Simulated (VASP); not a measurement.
Sn, 1 atom in the cell. The structure is cubic, space group Im-3m (No. 229). The conventional cell has a = 3.368 Å, b = 3.368 Å, c = 3.368 Å, α = 90.00°, β = 90.00°, γ = 90.00°. Sn (site symmetry m-3m) has 14 Sn at 2.92 to 3.37 Å within 3.8 Å. This isn't the form of Sn at room conditions, which is tetragonal (white tin).

| Item | Value |
| --- | --- |
| Program | VASP 6.6.1 |
| Task | single point |
| Functional | LDA |
| Potentials or basis | VASP PAW LDA potentials, release 64 (Sn_d) |
| Cutoff | 500 eV |
| k mesh | 14 × 14 × 14 |
| Occupations | fermi-dirac, width 0.08 eV |
| Spin | no spin polarisation |
| Dipole correction | no |
| Further INCAR settings | ALGO = Normal; EDIFF = 1e-06; NBANDS = 13 |

Potentials or basis: VASP PAW LDA potentials, release 64 (Sn_d).

Run with:

```console
$ cat potpaw_LDA.64/Sn_d/POTCAR > POTCAR
$ mpirun -np 1 vasp_std > vasp.out
```

Hardware: 1 thread of Intel(R) Xeon(R) Processor (Emerald Rapids) (shared host).

Question: How long does it take, and how much memory?

Answer: Wall time 11 s on 1 thread of Intel(R) Xeon(R) Processor (Emerald Rapids) (shared host), peak memory 0.14 GiB. Counts: scf iterations 10, k points 104.
